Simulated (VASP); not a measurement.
## PaTe: single point with PBE+U

Crystal: PaTe.

```xyz
2
Lattice="3.9683 0.0000 0.0000 0.0000 3.9683 0.0000 0.0000 0.0000 3.9683" Properties=species:S:1:pos:R:3 pbc="T T T"
Pa    0.0000    0.0000    0.0000
Te    1.9841    1.9841    1.9841
```

* Program: VASP 6.6.1
* Task: single point
* Functional: PBE
* Potentials or basis: VASP PAW PBE potentials, release 64 (Pa, Te)
* Cutoff: 520 eV
* k mesh: 6 × 6 × 6
* Occupations: gaussian, width 0.05 eV
* Spin: collinear spin
* Starting moments: [2.0, 0.0] μB
* Hubbard terms: Pa f U = 3.0 eV
* Dipole correction: no
* Further INCAR settings: ALGO = Normal; EDIFF = 1e-06; NBANDS = 20

The pressure is -8.6 GPa and the net moment is 1.82 μB per cell. The site moments are Pa +1.51; Te -0.05 μB. The valence electrons inside the program's atomic spheres are Pa 10.32; Te 3.39.

Levels at points of the mesh, in eV from the Fermi level:
Spin up:
| k point | band 7 | band 8 | band 9 | band 10 | band 11 | band 12 | band 13 | band 14 |
| --- | --- | --- | --- | --- | --- | --- | --- | --- |
| (0.00, 0.00, 0.00) | -2.04 | -2.04 | -1.94 | -1.94 | 0.32 | 1.06 | 1.06 | 1.06 |
| (0.50, 0.00, 0.00) | -2.59 | -2.59 | -1.19 | -0.10 | 0.31 | 0.31 | 0.63 | 1.20 |
| (0.50, 0.50, 0.00) | -3.92 | -2.01 | -1.56 | -0.03 | -0.03 | 0.56 | 0.80 | 0.80 |
| (0.50, 0.50, 0.50) | -5.18 | -5.18 | 0.06 | 0.06 | 0.06 | 1.49 | 1.82 | 1.82 |
Spin down:
```
           k point  band 5  band 6  band 7  band 8  band 9  band 10  band 11  band 12  band 13  band 14
(0.00, 0.00, 0.00)  -12.54   -1.79   -1.79   -1.79   -1.18    -1.18     1.00     1.92     1.92     1.92
(0.50, 0.00, 0.00)  -11.43   -5.87   -2.52   -2.52   -0.27     1.07     1.97     1.98     1.98     2.00
(0.50, 0.50, 0.00)  -11.58   -3.85   -3.85   -1.49   -1.25     1.12     1.12     1.24     2.02     2.02
(0.50, 0.50, 0.50)  -10.94   -5.09   -5.09   -5.09    2.15     2.15     2.15     2.29     2.39     2.39
```

Eigenvalues of the final occupation matrices:
```tsv
site	spin	trace	eigenvalues
site 1 f	1	1.29	0.01 0.01 0.01 0.04 0.41 0.41 0.41
site 1 f	2	0.07	0.01 0.01 0.01 0.01 0.01 0.01 0.03
```

It took 60 s on 1 thread of Intel(R) Xeon(R) Platinum 8375C CPU @ 2.90GHz (Ice Lake), with other jobs on the host, peak memory 0.22 GiB.

Caveat: the cell stands under tension; spin-orbit coupling is left out, which moves the levels of the heavy elements; the U is typed as a test and isn't derived for this compound.
